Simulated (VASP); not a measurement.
Input of a VASP 6.6.1 run:

The input INCAR:

```
SYSTEM = HoAuF4
PREC = Accurate ; ENCUT = 600
EDIFF = 1E-6 ; ISMEAR = 0
SIGMA = 0.1 ; LREAL = .False.
LASPH = .True. ; NELM = 200
ALGO = Normal ; ISIF = 2
LWAVE = .False. ; LCHARG = .True.
GGA = PE ; LELF = .True.
LVHAR = .True. ; NBANDS = 33
GGA_COMPAT = .False. ; LMAXMIX = 6
```

The input KPOINTS:

```
Automatic mesh
0
Gamma
  6 6 2
  0 0 0
```

POSCAR

```
HoAuF4
1.0
    4.0254694239      0.0000000000      0.0000000000
   -2.0127347120      3.4861587833      0.0000000000
    0.0000000000      0.0000000000      8.3382643774
Ho Au F
1 1 4
Direct
    0.0000000000      0.0000000000      0.5000000000
    0.0000000000      0.0000000000      0.0000000000
    0.3333333333      0.6666666667      0.5000000000
    0.6666666667      0.3333333333      0.5000000000
    0.0000000000      0.0000000000      0.7582238971
    0.0000000000      0.0000000000      0.2417761029
```

Potentials or basis: VASP PAW PBE potentials, release 64 (Ho_3, Au, F), 4f in core.

The run is started by

```sh
$ cat potpaw_PBE.64/Ho_3/POTCAR potpaw_PBE.64/Au/POTCAR potpaw_PBE.64/F/POTCAR > POTCAR
$ mpirun -np 1 vasp_std > vasp.out
```

Problem. Estimate the largest force.

Solution. 0.071 eV/Å.

Problem. Predict the pressure.

Solution. 0.5 GPa.

Stress tensor (GPa, compression positive):
```
0.23 0.00 0.00
0.00 0.23 0.00
0.00 0.00 0.89
```

Caveat: spin-orbit coupling is left out, which moves the levels of the heavy elements; the 4f electrons are frozen in the core, so they carry no moment and show no levels. Spin polarisation is off, so any magnetic state and its effect on volume and gap are missing.

Run time: the PBE single point behind this (6 atoms in its input) took 55 s of wall time on one MPI rank of Intel Xeon 6975P-C (Granite Rapids). The host was shared with other jobs.
